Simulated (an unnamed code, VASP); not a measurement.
# Two plane-wave programs on Mg3TiF8

```
Ti Mg F
1.0
     4.62300    0.00000    0.00000
     0.00000    4.62300    0.00000
     0.00000    0.00000    6.10400
Ti Mg F
1 3 8
Cartesian
  0.0106 -0.0065 0.0001
  0.0105 -0.0064 3.0521
  2.3224 2.3054 1.5647
  2.3218 2.3048 4.5395
  1.4592 1.4461 0.0003
  1.4002 1.3864 3.0519
  0.9543 3.6752 1.6219
  0.9549 3.6759 4.4826
  3.1846 3.1642 -0.0001
  3.2438 3.2236 3.0523
  3.6887 0.9337 1.6214
  3.6893 0.9345 4.4823
```

Alike in both runs: functional PBEsol; k mesh 4 × 4 × 3; occupations gaussian, width 0.05 eV; collinear spin; Hubbard terms Ti d U = 3.0 eV.

The unnamed code relaxed the structure, and its values are those at the end. VASP's run is a single point on that final structure, the one shown.

|  | VASP | unnamed code |
| --- | --- | --- |
| version | VASP 6.6.1 | unnamed code |
| potentials or method | VASP PAW PBE potentials, release 64 (Ti_sv, Mg, F) | scalar-relativistic, plane waves, PAW |
| plane-wave cutoff (eV) | 520 | 420 |
| valence electrons in the cell | 74 | 98 |

|  | VASP | unnamed code | unnamed code less VASP |
| --- | --- | --- | --- |
| gap on the k mesh at the Fermi level (eV) | 1.36 | 1.95 | +0.596 |
| least direct gap on the mesh (eV) | 1.36 | 1.95 | +0.596 |
| pressure (GPa) | 6.7 | 7.1 | +0.42 |
| rms of the force components (eV/Å) | 0.030 | 0.002 | -0.0277 |
| net moment per atom (μB) | 0.17 | 0.17 | 0.000 |
| size of the moment on the site where the two differ most (μB) | 1.72 | 1.34 | -0.378 |

VASP's potentials were made for PBE, not for PBEsol. Site moments also hang on the region over which each program counts them. The programs project onto different local orbitals, so the same U acts differently, and such runs can settle in different states. VASP's potentials hold 74 valence electrons a cell and the unnamed code's 98, so a difference there can come from the potentials and not from the codes. The unnamed code's warnings: stress scf threshold loose.

Time and hardware:

|  | unnamed code | VASP |
| --- | --- | --- |
| wall time | 92 s | not given |
| run on | 4 threads | 1 core |
| processor | Arm Neoverse V2 | Intel Xeon 8259CL |
| launch command | `dft run input.yaml --threads 4 --pin off --max-ram 8192MiB --backend cpu --events-out ev --progress --plain --runs-dir out` | `mpirun -np 1 vasp_std > vasp.out` |

Each time is that of a single run on a shared host, so it is rough. The unnamed code's time covers its whole relaxation, of 6 steps. The unnamed code was a development build. These times show the scale of the cost.
